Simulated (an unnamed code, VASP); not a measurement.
## ZnF2: VASP beside the unnamed code

The input POSCAR:

```
ZnF2
1.0
    4.7033647456      0.0000000000      0.0000000000
    0.0000000000      4.7033647456      0.0000000000
    0.0000000000      0.0000000000      3.1267863794
Zn F
2 4
Direct
    0.0000000000      0.0000000000      0.0000000000
    0.5000000000      0.5000000000      0.5000000000
    0.3031901719      0.3031901719      0.0000000000
    0.1968098281      0.8031901719      0.5000000000
    0.8031901719      0.1968098281      0.5000000000
    0.6968098281      0.6968098281      0.0000000000
```

INCAR.step1

```
SYSTEM = ZnF2
  PREC = Accurate
  ENCUT = 660
  ISMEAR = 0
  SIGMA = 0.01
  LREAL = .FALSE.
  LASPH = .TRUE.
  NELM = 120
  NBANDS = 35
  GGA = PE
  ALGO = Normal
  EDIFF = 1E-5
  LWAVE = .TRUE.
  LCHARG = .FALSE.
  GGA_COMPAT = .FALSE.
```

File INCAR.step2:

```
SYSTEM = ZnF2
  PREC = Accurate
  ENCUT = 660
  EDIFF = 1E-6
  ISMEAR = 0
  SIGMA = 0.01
  LREAL = .FALSE.
  LASPH = .TRUE.
  NELM = 120
  ALGO = Normal
  ISIF = 2
  LWAVE = .FALSE.
  LCHARG = .FALSE.
  METAGGA = R2SCAN
  LMIXTAU = .TRUE.
  NBANDS = 35
  ISTART = 1
  GGA_COMPAT = .FALSE.
```

Contents of KPOINTS:

```
Automatic mesh
0
G
  6 6 8
  0 0 0
```

Input for the unnamed code:

```yaml
crystal:
  lattice:
    - [4.7033647456, 0.0, 0.0]
    - [0.0, 4.7033647456, 0.0]
    - [0.0, 0.0, 3.1267863794]
  atoms:
    - { symbol: Zn, position: [0.0, 0.0, 0.0] }
    - { symbol: Zn, position: [0.5, 0.5, 0.5] }
    - { symbol: F, position: [0.3031901719, 0.3031901719, 0.0] }
    - { symbol: F, position: [0.1968098281, 0.8031901719, 0.5] }
    - { symbol: F, position: [0.8031901719, 0.1968098281, 0.5] }
    - { symbol: F, position: [0.6968098281, 0.6968098281, 0.0] }
kpoints:
  mp_grid: { grid: [6, 6, 8] }
  band_path:
    path:
      - [0.0, 0.0, 0.0]
      - [0.0, 0.5, 0.0]
      - [0.5, 0.5, 0.0]
      - [0.0, 0.0, 0.5]
      - [0.0, 0.5, 0.5]
      - [0.5, 0.5, 0.5]
    npoints: 1
hamiltonian:
  xc: r2scan
scf:
  occupations: { method: fixed }
  n_extra_bands: 5
output:
  forces: true
  stress: true
  eigenvalues: true
```

Alike in both runs: task single point; functional r2SCAN; k mesh 6 × 6 × 8; no spin polarisation.

```csv
,VASP,unnamed code
version,VASP 6.6.1,unnamed code
potentials or method,"VASP PAW PBE potentials, release 64 (Zn, F)","plane waves, PAW"
plane-wave cutoff (eV),660,500
occupations,"gaussian, width 0.01 eV",fixed
valence electrons in the cell,52,52
```

```tsv
	VASP	unnamed code	unnamed code less VASP
gap on the k mesh at the Fermi level (eV)	4.22	4.28	+0.059
pressure (GPa)	0.3	0.0	-0.33
traceless stress, the component that is largest in VASP (GPa)	0.16	0.00	-0.164
rms of the force components (eV/Å)	0.007	0.000	-0.0068
```

VASP's potentials were made for PBE, not for r2SCAN. Atom by atom the forces differ by 0.007 eV/Å (rms over components).

Time and hardware:

- unnamed code: 8.2 s of wall time on 2 threads of an Arm Neoverse V2, started by `dft run input.yaml --threads 2 --pin off --max-ram 3686MiB --backend cpu --events-out ev --progress --plain --runs-dir out`.

Each time is that of a single run on a host shared with other jobs, which can slow it. A run may also have computed things that aren't shown. The unnamed code was a development build. These times show the scale of the cost.
